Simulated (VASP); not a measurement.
A run of VASP 6.6.1 is set up as follows.

INCAR

```
SYSTEM = Mo
PREC = Accurate
ENCUT = 520
EDIFF = 1E-6
ISMEAR = -1
SIGMA = 0.05
LREAL = .FALSE.
LASPH = .TRUE.
NELM = 80
ALGO = Normal
ISIF = 2
LWAVE = .FALSE.
LCHARG = .FALSE.
NBANDS = 43
```

KPOINTS

```
Automatic mesh
0
G
  13 13 1
  0 0 0
```

The input POSCAR:

```
Mo
1.0
    2.6943125793      0.0000000000      0.0000000000
   -0.8981041931      2.5402222606      0.0000000000
    0.0000000000      0.0000000000     24.7996000000
Mo
5
Direct
    0.0000000000      0.0000000000      0.3262445383
    0.5000000000      0.5000000000      0.4108297544
    0.0000000000      0.0000000000      0.4999999980
    0.5000000000      0.5000000000      0.5891702487
    0.0000000000      0.0000000000      0.6737554606
```

Potentials or basis: VASP PAW LDA potentials, release 64 (Mo_sv).

Run with:

```sh
$ cat potpaw_LDA.64/Mo_sv/POTCAR > POTCAR
$ mpirun -np 1 vasp_std > vasp.out
```

(1) What does it give for the largest force?

(2) What does it give for the band gap on the k mesh?

Answers

(1) 0.067 eV/Å.

(2) zero (bands 35 and 36 overlap by 2.35 eV).

Caveat: there is no dipole correction, which matters where the two faces differ.

The LDA single point behind this (5 atoms in its input) needed 8 min of wall time on one MPI rank of Intel Xeon Platinum 8488C (Sapphire Rapids). The host was shared with other jobs.
